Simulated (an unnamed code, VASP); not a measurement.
**Ge: VASP beside the unnamed code**

```xyz
6
Lattice="4.0133 0.0000 0.0000 -2.0066 3.4756 0.0000 0.0000 0.0000 23.3728" Properties=species:S:1:pos:R:3 pbc="T T T"
Ge    0.0000    0.0000    7.9687
Ge    0.0000    2.3171    8.7517
Ge    0.0000    2.3171   11.2831
Ge    2.0066    1.1585   12.0897
Ge    2.0066    1.1585   14.6211
Ge    0.0000    0.0000   15.4041
```

Alike in both runs: functional PBEsol; k mesh 7 × 7 × 1; occupations fermi-dirac, width 0.02 eV; no spin polarisation.

The unnamed code relaxed the structure, and its values are those at the end. VASP's run is a single point on that final structure, the one shown.

|  | VASP | unnamed code |
| --- | --- | --- |
| version | VASP 6.6.1 | unnamed code |
| potentials or method | VASP PAW PBE potentials, release 64 (Ge_d) | PAW with the unnamed code's default frozen-core files, scalar-relativistic |
| plane-wave cutoff (eV) | 520 | 420 |
| valence electrons in the cell | 84 | 84 |

|  | VASP | unnamed code | unnamed code less VASP |
| --- | --- | --- | --- |
| rms of the force components (eV/Å) | 0.005 | 0.004 | -0.0005 |

VASP's potentials were made for PBE, not for PBEsol. The unnamed code's warnings: stress scf threshold loose.

Time and hardware:

|  | VASP | unnamed code |
| --- | --- | --- |
| wall time | not given | 10 s |
| run on | 1 core | 2 threads |
| processor | Intel Xeon Platinum 8488C (Sapphire Rapids) | Intel Xeon 6975P-C (Granite Rapids) |
| launch command | `mpirun -np 1 vasp_std > vasp.out` | `dft run input.yaml --threads 2 --pin off --max-ram 4096MiB --backend cpu --events-out ev --progress --plain --runs-dir out` |

Each run was timed once on a host shared with other jobs, which can slow it. The unnamed code's time covers its whole relaxation, of 4 steps. The unnamed code was a development build.
